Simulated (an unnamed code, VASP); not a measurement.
## CdO, level by level in two programs

```xyz
2
Lattice="0.0000 2.3495 2.3495 2.3495 0.0000 2.3495 2.3495 2.3495 0.0000" Properties=species:S:1:pos:R:3 pbc="T T T"
Cd    0.0000    0.0000    0.0000
O     2.3495    2.3495    2.3495
```

Single points on this cell with VASP 6.6.1 and the unnamed code. Each row is one pair of runs. Alike in all rows: spin: off; smearing: fermi-dirac, width 0.05 eV; VASP's potentials, cutoff: VASP PAW PBE potentials, release 64 (Cd, O), 600 eV; the unnamed code's potentials, cutoff: unnamed-code PAW, 420 eV.

| level | k mesh | gap on the k mesh at the Fermi level (eV), VASP | gap on the k mesh at the Fermi level (eV), the unnamed code | pressure (GPa), VASP | pressure (GPa), the unnamed code |
| --- | --- | --- | --- | --- | --- |
| RPBE+D3(BJ) | 10 × 10 × 10 | none | none | -9.5 | -10.8 |
| revPBE+D4 | 10 × 10 × 10 | none | none | 3.9 | 2.7 |
| PBE | 6 × 6 × 6 | none | none | 7.4 | 6.1 |
| PBE+D3(BJ) | 10 × 10 × 10 | none | none | 3.7 | 2.5 |

Pressure (GPa): the two programs differ by at most 1.29.

VASP's potentials hold 18 valence electrons a cell and the unnamed code's 26, so a difference there can come from the potentials and not from the codes.

A gap of «none» marks a metal or a gap that the smearing closes.

The k mesh is coarse in some rows, so the values compare programs but aren't converged.

Wall times: PBE single point in the unnamed code, 0.51 s on 2 threads. Between them, the runs used 1 to 2 threads of various AMD EPYC and Arm Neoverse processors. The times give a sense of scale, and aren't a controlled comparison. The hosts were shared with other jobs. The unnamed code was a development build.
